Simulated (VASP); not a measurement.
Set up this calculation in VASP 6.6.1, as the native input.

- Task: single point
- Functional: PBEsol
- Potentials or basis: VASP PAW PBE potentials, release 64 (N, B, Sb)
- Cutoff: 520 eV
- k mesh: 2 × 2 × 2
- Occupations: fermi-dirac, width 0.02 eV
- Spin: no spin polarisation
- Dipole correction: no
- Further INCAR settings: LREAL = Auto; ALGO = Normal; EDIFF = 1e-06; NBANDS = 86

The structure of B2SbN lies in POSCAR:

```
B2SbN
1.0
    6.3126281303      0.0000000000      0.0000000000
    0.0000000000      6.3126281303      0.0000000000
    0.0000000000      0.0000000000      9.2032863856
N B Sb
8 16 8
Direct
    0.0007119063      0.0012799740     -0.0000357481
   -0.0014730790      0.0021095809      0.4977928327
   -0.0023516354      0.5058175350      0.0010432143
    0.0008966155      0.5022689337      0.5014303377
    0.4916668519      0.0002924297     -0.0009792154
    0.5016311645      0.0034648010      0.5006898413
    0.5102638606      0.5002819642      0.0005031898
    0.5068590980      0.4963450936      0.5021902836
   -0.0047488937      0.2442309238      0.4088494960
    0.2412915775     -0.0077074079      0.0890737249
    0.0001417793      0.2484410562      0.9123163888
    0.2495114503     -0.0017417468      0.5854151196
   -0.0057955259      0.7450628966      0.4115804769
    0.2493335529      0.5054603145      0.0932422359
    0.0017533109      0.7469028593      0.9136086445
    0.2463511184      0.5084283335      0.5859463429
    0.4954481613      0.2538567086      0.4086204474
    0.7439052171      0.0047850118      0.0894098005
    0.5062587141      0.2523582836      0.9142834035
    0.7553584500     -0.0044664440      0.5834333275
    0.4994398426      0.7473663746      0.4149153726
    0.7444012071      0.5013591700      0.0891567388
    0.5012981812      0.7483008507      0.9110102249
    0.7457651398      0.4940178537      0.5879701851
    0.2491874965      0.2504511540      0.2496214834
    0.2524989540      0.2502078322      0.7500410952
    0.2500050640      0.7490919633      0.2498778049
    0.2499882723      0.7515294584      0.7505461322
    0.7495816168      0.2487445748      0.2499021440
    0.7493007512      0.2510851213      0.7506811926
    0.7501493676      0.7492375445      0.2490299556
    0.7510334685      0.7494727873      0.7501009651
```

These files were run (other wordings do the same):

INCAR

```
PREC     = Accurate       # precision mode
ENCUT    = 520            # plane-wave cutoff, eV
EDIFF    = 1E-6           # SCF threshold, eV
ISMEAR   = -1             # smearing method
SIGMA    = 0.02           # smearing width, eV
LREAL    = Auto         
LASPH    = T              # aspherical terms in the spheres
NELM     = 120            # most SCF steps
ALGO     = Normal         # electronic algorithm
ISIF     = 2              # what is computed and relaxed
LWAVE    = F              # write WAVECAR
LCHARG   = F              # write CHGCAR
GGA      = PS             # functional
NBANDS   = 86             # bands
GGA_COMPAT= F
```

KPOINTS

```
Automatic mesh
0
Gamma
  2 2 2
```

Potentials or basis: VASP PAW PBE potentials, release 64 (N, B, Sb).

Command:

```sh
$ cat potpaw_PBE.64/N/POTCAR potpaw_PBE.64/B/POTCAR potpaw_PBE.64/Sb/POTCAR > POTCAR
$ mpirun -np 1 vasp_std > vasp.out
```

It gave:

The pressure is -0.8 GPa, the largest force is 1.500 eV/Å and the band gap on the k mesh is zero (bands 64 and 65 overlap by 0.26 eV).

Caveat: the k points lie up to 0.50 Å⁻¹ apart; the atoms stand as in a frame of molecular dynamics; semilocal functionals underestimate gaps, and a narrow one can read as zero; the PAW data sets were made with another functional, which shifts forces and pressure a little; spin-orbit coupling is left out, which moves the levels of the heavy elements.

It took 16 min on 1 thread of Oxide Virtual Turin-like Processor, with other jobs on the host, peak memory 0.47 GiB.
